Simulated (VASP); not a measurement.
# Si3W4N4O12 in VASP: notebook

Runs on Si3W4N4O12. Level: PBE. Tasks: single point.

Program: VASP 6.6.1. These are calculated values, not measurements. Logs are shortened: lines on timing, memory, paths and dates and some standing lists are left out, and cuts for length are marked.

**1. The cell of the first run**

The cell holds a disordered packing, 23 atoms: a = 6.676 Å, b = 6.658 Å, c = 6.611 Å, α = 93.36°, β = 85.42°, γ = 86.70°.

**2. Single point, PBE**

The input, INCAR:

```
SYSTEM = Si3W4N4O12
PREC = Accurate ; ENCUT = 520
EDIFF = 1E-6 ; ISMEAR = -1
SIGMA = 0.2361 ; LREAL = .False.
LASPH = .True. ; NELM = 120
ALGO = Normal ; ISIF = 2
LWAVE = .False. ; LCHARG = .True.
GGA = PE ; LELF = .True.
LVHAR = .True. ; NBANDS = 97
ISYM = 0 ; GGA_COMPAT = .False.
```

The input, KPOINTS:

```
regular mesh
0
Gamma
  1 1 1
  0 0 0
```

The input, POSCAR:

```
Si3W4N4O12
1.0
    6.6677700000      0.1963220000      0.2687630000
    0.1963220000      6.6521510000     -0.1985320000
    0.2687630000     -0.1985320000      6.6024120000
Si N W O
3 4 4 12
Direct
    0.7469192299      0.4103951839      0.5819132953
    0.3657974599      0.1522200132      0.5547398013
    0.7614619510      0.1703182823      0.0443387706
    0.1952345735      1.0213213932      0.7675234671
    0.5480835313      0.8438765669      0.9606773901
    0.1999957262      0.5566990322      0.8030875869
    0.6708761424      0.4307326848      0.0753410324
    0.3422872055      0.7396822470      0.6826078802
    0.1425669536      0.5325509779      0.2987757639
    0.6632344332      0.7168526226      0.2064473270
    0.1249476773      0.2835968800      0.8967987371
    0.2999078738      0.3773188948      0.4811051984
    0.6054774265      1.0291898138     -0.0718544704
    0.6140560561      0.2162003875      0.5220233375
    0.8910628596      0.3696962544      0.7499927011
    0.6345198026      0.6389506180      0.5933511417
    0.9166057545      0.3918267356      0.4023003159
    0.2668534535      0.2928076617      0.1121581561
    0.4027262052     -0.0474313645      0.4326678573
    0.1340359592      0.7535970069      0.4781661936
    0.9627938282      0.6290174976      0.1009559452
    0.8328773935      0.0049082123      0.2066635360
    0.3912227443      0.6449337617      0.2177049525
```

Potentials or basis: VASP PAW PBE potentials, release 64 (Si, N, W_sv, O).

On the command line:

```
$ cat potpaw_PBE.64/Si/POTCAR potpaw_PBE.64/N/POTCAR potpaw_PBE.64/W_sv/POTCAR potpaw_PBE.64/O/POTCAR > POTCAR
$ mpirun -np 1 vasp_gam > vasp.out
```

OUTCAR:

```text
SYSTEM = Si3W4N4O12
   PREC = Accurate
   ENCUT = 520
   EDIFF = 1E-6
   ISMEAR = -1
   LREAL = .False.
   LASPH = .True.
   NELM = 120
   ISIF = 2
   GGA = PE
   ISYM = 0

 ion  position               nearest neighbor table
   1  0.747  0.410  0.582-  15 1.55  17 1.57  16 1.65  14 1.66   9 3.28
   2  0.366  0.152  0.555-  19 1.51  12 1.65  14 1.73   4 2.01  11 2.74   8 2.93
   3  0.761  0.170  0.044-  13 1.65  22 1.66   7 1.80  15 2.54  11 2.71
   4  0.195  0.021  0.768-  11 1.91   2 2.01   8 2.09
   5  0.548  0.844  0.961-  13 1.34  10 2.06   8 2.47
   6  0.200  0.557  0.803-   8 1.77  11 2.03
   7  0.671  0.431  0.075-   3 1.80  10 2.04
   8  0.342  0.740  0.683-   6 1.77  20 2.02  16 2.06   4 2.09  19 2.27   5 2.47  12 2.73   2 2.93
                             9 3.23
   9  0.143  0.533  0.299-  20 1.83  23 1.91  17 1.92  21 1.96  12 1.96  18 2.05  11 3.06   8 3.23
                             1 3.28  10 3.47
  10  0.663  0.717  0.206-  23 1.90   7 2.04   5 2.06  21 2.10  22 2.28  19 2.59  16 2.63   9 3.47

  11  0.125  0.284  0.897-  18 1.77   4 1.91  15 1.98   6 2.03   3 2.71  21 2.72   2 2.74   9 3.06

  12  0.300  0.377  0.481-   2 1.65   9 1.96   8 2.73
  13  0.605  0.029  0.928-   5 1.34   3 1.65
  14  0.614  0.216  0.522-   1 1.66   2 1.73
  15  0.891  0.370  0.750-   1 1.55  11 1.98   3 2.54
  16  0.635  0.639  0.593-   1 1.65   8 2.06  10 2.63
  17  0.917  0.392  0.402-   1 1.57   9 1.92
  18  0.267  0.293  0.112-  11 1.77   9 2.05
  19  0.403  0.953  0.433-   2 1.51   8 2.27  10 2.59
  20  0.134  0.754  0.478-   9 1.83   8 2.02
  21  0.963  0.629  0.101-   9 1.96  10 2.10  11 2.72
  22  0.833  0.005  0.207-   3 1.66  10 2.28
  23  0.391  0.645  0.218-  10 1.90   9 1.91

IMPORTANT INFORMATION: All symmetrisations will be switched off!
NOSYMM: (Re-)initialisation of all symmetry stuff for point group C_1.

----------------------------------------------------------------------------------------

                                     Primitive cell

  volume of cell :     291.8313

  direct lattice vectors                    reciprocal lattice vectors
     6.667770000  0.196322000  0.268763000     0.150363660 -0.004624441 -0.006259877
     0.196322000  6.652151000 -0.198532000    -0.004624441  0.150604568  0.004716868
     0.268763000 -0.198532000  6.602412000    -0.006259877  0.004716868  0.151856454

  length of vectors
     6.676071648  6.658007976  6.610861723     0.150564942  0.150749362  0.152058599

  position of ions in fractional coordinates (direct lattice)
     0.746919230  0.410395184  0.581913295
     0.365797460  0.152220013  0.554739801
     0.761461951  0.170318282  0.044338771
     0.195234574  0.021321393  0.767523467
     0.548083531  0.843876567  0.960677390
[... 101 lines left out ...]
   TEBEG  =    0.0;   TEEND  =   0.0 temperature during run
   PSTRESS=    0.0 pullay stress
   NELECT =     160.0000    total number of electrons
   NUPDOWN=      -1.0000    fix difference up-down
   EMIN   =  10.00;   EMAX   =-10.00  energy-range for DOS
   EFERMI =   0.00;   METHOD = LEGACY
   ISMEAR =    -1;   SIGMA  =   0.24  broadening in eV -4-tet -1-fermi 0-gaus
   EFERMI_NEDOS =   21; number of points for ismear=-14 and -15
   IALGO  =     38    algorithm
   IMIX   =      4    mixing-type and parameters
     AMIX     =   0.40;   BMIX     =  1.00
     AMIX_MAG =   1.60;   BMIX_MAG =  1.00
  volume/ion in A,a.u.               =      12.69        85.62
  Fermi-wavevector in a.u.,A,eV,Ry     =   1.339895  2.532035 24.426803  1.795319
  Thomas-Fermi vector in A             =   2.468251
   LORBIT       =      0    0 simple, 1 ext, 2 COOP (PROOUT), +10 PAW based schemes
   GGA     = PE    functional components
   LHFCALC =     F    Hartree Fock is set to
   AEXX    =    0.0000 exact exchange contribution
   IVDW    =     0    specifies the selected vdW correction
   LEPSILON=     F    determine dielectric tensor
   LRPA    =     F    only Hartree local field effects (RPA)
 non-spin polarized calculation
  energy-cutoff  :      520.00
  volume of cell :      291.83
 maximum number of plane-waves:      3923
 NGX is ok and might be reduce to    50

 number of electron     160.0000006 magnetization

 Free energy of the ion-electron system (eV)
  ---------------------------------------------------
  ext. energy  EPLUGINS =         0.00000000
  ---------------------------------------------------
  free energy    TOTEN  =      -186.71208664 eV

  energy without entropy =     -185.78730674  energy(sigma->0) =     -186.24969669

 E-fermi :   4.4002     XC(G=0): -10.1988

 val. band max:        4.1137740853   @ k =   0.0000   0.0000   0.0000
 cond. band min:       4.7186956086   @ k =   0.0000   0.0000   0.0000
 fundamental gap:      0.6049215233
 Fermi energy:         4.4002319486

 k-point     1 :       0.0000    0.0000    0.0000
  band No.  band energies     occupation
      1     -71.8742      2.00000
      2     -71.5504      2.00000
      3     -71.3121      2.00000
      4     -71.1174      2.00000
      5     -36.2521      2.00000
      6     -36.0903      2.00000
[... 84 lines left out ...]
     91       6.7997      0.00008
     92       7.2657      0.00001
 [bands above 92 left out]

------------------------ aborting loop because EDIFF is reached ----------------------------------------

  FORCE on cell =-STRESS in cart. coord.  units (eV):
  Direction    XX          YY          ZZ          XY          YZ          ZX
  --------------------------------------------------------------------------------------
  -------------------------------------------------------------------------------------
  Total        0.3277237    -12.5697631     18.0603246     -0.2863874      5.6239781     -3.3942839
  in kB        1.7992291    -69.0090046     99.1526264     -1.5722896     30.8760897    -18.6348900
  external PRESSURE =      10.6476170 kB  Pullay stress =       0.0000000 kB

 VOLUME and BASIS-vectors are now :
 -----------------------------------------------------------------------------
  energy-cutoff  :      520.00
  volume of cell :      291.83
      direct lattice vectors                 reciprocal lattice vectors
     6.667770000  0.196322000  0.268763000     0.150363660 -0.004624441 -0.006259877
     0.196322000  6.652151000 -0.198532000    -0.004624441  0.150604568  0.004716868
     0.268763000 -0.198532000  6.602412000    -0.006259877  0.004716868  0.151856454

 POSITION                                       TOTAL-FORCE (eV/Angst)
 -----------------------------------------------------------------------------------
      5.21725      2.76112      3.96130        -2.549128     -1.662112     -0.666367
      2.61803      0.97427      3.73071         1.976301      4.056232      1.384069
      5.12261      1.27367      0.46358         1.420748      1.371408      2.345908
      1.51225      0.02778      5.11575         0.883431      1.332964      0.329045
      4.07836      5.53047      6.32256         0.808600     -0.913728      1.094493
      1.65866      3.58307      5.24554         1.881909      1.566609      1.397917
[... 15 lines left out ...]
      5.60994      0.15513      1.58735        -1.440420     -1.447252     -0.451199
      2.79371      4.32378      1.41448         0.734805     -0.809595      0.154326
 -----------------------------------------------------------------------------------
    total drift:                                0.001472      0.000618     -0.000151

  FREE ENERGIE OF THE ION-ELECTRON SYSTEM (eV)
  ---------------------------------------------------
  free  energy   TOTEN  =      -186.7120866380 eV

  energy  without entropy=     -185.7873067447  energy(sigma->0) =     -186.24969669
```

stdout:

```text
POSCAR found type information on POSCAR SiN W O
 POSCAR found :  4 types and      23 ions
 scaLAPACK will be used
 -----------------------------------------------------------------------------
|                                                                             |
|                                                                             |
|     You have a (more or less) 'large supercell' and for larger cells it     |
|     might be more efficient to use real-space projection operators.         |
|     Therefore, try LREAL= Auto in the INCAR file.                           |
|     Mind: For very accurate calculation, you might also keep the            |
|     reciprocal projection scheme (i.e. LREAL=.FALSE.).                      |
|                                                                             |
 -----------------------------------------------------------------------------

 LDA part: xc-table for (Slater+PW92), standard interpolation
 POSCAR, INCAR and KPOINTS ok, starting setup
 FFT: planning ... GRIDC
 FFT: planning ... GRID_SOFT
 FFT: planning ... GRID
 WAVECAR not read
 entering main loop
```

Wall time 53 s (1 thread of Intel Xeon (Emerald Rapids), shared host); peak memory 0.34 GiB.

Results:

```
Free energy   : -186.7121 eV
Pressure      : 1.1 GPa
Largest force : 4.720 eV/Å
```

Forces in eV/Å, atoms in the order of the input:
```
Si  -2.549 -1.662 -0.666
Si   1.976  4.056  1.384
Si   1.421  1.371  2.346
N    0.883  1.333  0.329
N    0.809 -0.914  1.094
N    1.882  1.567  1.398
N   -0.043  0.020  1.337
W   -0.676  0.873  0.196
W   -0.295  1.726 -0.699
W   -1.208 -0.656 -4.290
W   -1.275 -1.285 -3.036
O   -1.230 -0.515 -0.197
O   -1.153  1.048 -2.160
O   -0.472  0.899  2.316
O    0.992 -1.260  2.687
O   -1.176  0.457 -0.716
O    1.888  0.829 -2.986
O    0.181 -0.160  0.859
O    1.486 -4.022 -1.944
O   -1.540 -1.344  1.069
O    0.804 -0.104  1.976
O   -1.440 -1.447 -0.451
O    0.735 -0.810  0.154
```

Caveat: the k points lie up to 0.96 Å⁻¹ apart, too coarse for converged energies, forces and pressures; the atoms stand as in a frame of molecular dynamics; spin-orbit coupling is left out, which moves the levels of the heavy elements.

**3. Single point, PBE**

The input, INCAR:

```
PREC = Accurate ; ENCUT = 520
EDIFF = 1E-6 ; ISMEAR = -1
SIGMA = 0.3275 ; LREAL = False
LASPH = True ; NELM = 120
ALGO = Normal ; ISIF = 2
LWAVE = False ; LCHARG = False
GGA = PE ; NBANDS = 97
ISYM = 0 ; GGA_COMPAT = False
```

The input, KPOINTS:

```
Automatic mesh
0
Gamma
  1 1 1
```

The input, POSCAR:

```
Si3W4N4O12
1.0
    6.6677700000      0.1963220000      0.2687630000
    0.1963220000      6.6521510000     -0.1985320000
    0.2687630000     -0.1985320000      6.6024120000
Si N W O
3 4 4 12
Direct
    0.6454235231      0.4627827631      0.7678845587
    0.5922642745      0.0910891199      0.7477489108
    0.7524040921      0.2924723726      0.1633885835
    0.3461179554      0.0817150298      0.6672742247
    0.6059666753      0.8238074742      0.8774721608
    0.2496302174      0.4978674241      0.8293433141
    0.6572838163      0.5501588075      0.1949093086
    0.3791669952      0.7228047809      0.6881125897
    0.2027652385      0.3312794470      0.2638777734
    0.5683481661      0.8313879244      0.2526255782
    0.0545041543      0.2345852684      0.7324058212
    0.3687037821      0.1307718392      0.1504023772
    0.3848251060      0.8217377802     -0.0528104737
    0.6079676232      0.2688643689      0.9663671365
   -0.1202057090      0.4879366041      0.7228202173
    0.6843227981      0.8629245875      0.5063379105
   -0.0856695943      1.0433759075      0.8141169201
   -0.0093032000      0.3131781853      0.0341967825
    0.6034377090      0.2921202462      0.5831104584
    0.3414528794      0.4526020558      0.4400345042
    1.0195465196      0.1998553475      0.4039518135
    0.7106861157      0.0887351454      0.2590005945
    0.2294379377      0.6103415183      0.1817926379
```

Potentials or basis: VASP PAW PBE potentials, release 64 (Si, N, W_sv, O).

On the command line:

```
$ cat potpaw_PBE.64/Si/POTCAR potpaw_PBE.64/N/POTCAR potpaw_PBE.64/W_sv/POTCAR potpaw_PBE.64/O/POTCAR > POTCAR
$ mpirun -np 1 vasp_gam > vasp.out
```

Wall time 1.8 min (1 thread of Intel Xeon 8481C, shared host); peak memory 0.33 GiB.

Results (log left out):

```yaml
Free_energy: -179.7210 eV
Pressure: -0.8 GPa
Largest_force: 6.222 eV/Å
```

Forces on the atoms (eV/Å):
```
Si  -2.009  0.295 -0.226
Si  -0.337 -0.968 -1.397
Si   0.538  2.558 -1.733
N   -3.327 -1.850  1.619
N   -1.146  2.700  0.011
N    0.179  1.667 -2.063
N    0.314  2.844  1.391
W   -0.775 -5.248 -2.046
W    1.675  1.707 -4.821
W    1.130 -2.563  0.366
W    5.558  2.363 -1.495
O   -1.311 -0.968  1.307
O    1.004  1.609  3.730
O    0.468  1.565 -4.588
O    1.900 -0.168 -0.066
O   -1.691 -0.830 -0.184
O   -1.914 -2.352 -1.052
O   -0.747  0.103  2.590
O    2.191 -1.443  2.322
O    0.394  1.953  3.676
O   -1.502 -0.517  4.010
O   -0.018 -1.888 -0.793
O   -0.575 -0.568 -0.558
```

Stress tensor (GPa, compression positive):
```
  5.69   6.54  -2.00
  6.54 -10.35  -0.25
 -2.00  -0.25   2.33
```

Levels at points of the mesh, in eV from the Fermi level:
| k point | band 78 | band 79 | band 80 | band 81 | band 82 | band 83 |
| --- | --- | --- | --- | --- | --- | --- |
| (0.00, 0.00, 0.00) | -0.82 | -0.69 | -0.26 | 0.21 | 0.73 | 0.87 |

Caveat: the k points lie up to 0.96 Å⁻¹ apart, too coarse for converged energies, forces and pressures; the atoms stand as in a frame of molecular dynamics; so wide a smearing shifts energies and pressures; spin-orbit coupling is left out, which moves the levels of the heavy elements.
